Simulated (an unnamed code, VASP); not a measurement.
**Pt: VASP beside the unnamed code**

INCAR

```
  PREC = Accurate
  ENCUT = 520
  EDIFF = 1E-6
  ISMEAR = -1
  SIGMA = 0.1
  LREAL = False
  LASPH = True
  NELM = 60
  ALGO = Normal
  ISIF = 2
  LWAVE = False
  LCHARG = False
  GGA = CA
  NBANDS = 17
```

The input KPOINTS:

```
Automatic mesh
0
Gamma
  11 11 11
```

POSCAR

```
Pt
1.0
    0.0000000000      2.8246276476      2.8246276476
    2.8246276476      0.0000000000      2.8246276476
    2.8246276476      2.8246276476      0.0000000000
Pt
2
Direct
    0.1250000000      0.1250000000      0.1250000000
    0.8750000000      0.8750000000      0.8750000000
```

Input for the unnamed code:

```yaml
crystal:
  lattice:
    - [0.0, 2.8246276476, 2.8246276476]
    - [2.8246276476, 0.0, 2.8246276476]
    - [2.8246276476, 2.8246276476, 0.0]
  atoms:
    - { symbol: Pt, position: [0.125, 0.125, 0.125] }
    - { symbol: Pt, position: [0.875, 0.875, 0.875] }
hamiltonian:
  xc: lda
  pseudopotentials:
    kind: paw
    paw:
      Pt: "pseudopotentials/Pt.paw"
basis:
  ecutwfc: 420
  fft_grid_basis: typed
kpoints:
  mp_grid: { grid: [11, 11, 11], shift: [0, 0, 0] }
magnetization:
  spin_polarized: false
scf:
  occupations: { method: fermi_dirac, width: 0.1 }
  lower_state_search: "off"
output:
  stress: true
```

Alike in both runs: task single point; functional LDA; k mesh 11 × 11 × 11; occupations fermi-dirac, width 0.1 eV; no spin polarisation.

|  | VASP | unnamed code |
| --- | --- | --- |
| version | VASP 6.6.1 | unnamed code |
| potentials or method | VASP PAW LDA potentials, release 64 (Pt), cutoff 520 eV | plane waves (420 eV) with PAW, scalar-relativistic |
| valence electrons in the cell | 20 | 36 |

```tsv
	VASP	unnamed code	unnamed code less VASP
pressure (GPa)	0.0	-0.1	-0.04
```

LDA's correlation is that of Perdew and Zunger in VASP and of Perdew and Wang (1992) in the unnamed code. VASP's potentials hold 20 valence electrons a cell and the unnamed code's 36, so a difference there can come from the potentials and not from the codes.

Neither program's run includes spin-orbit coupling.
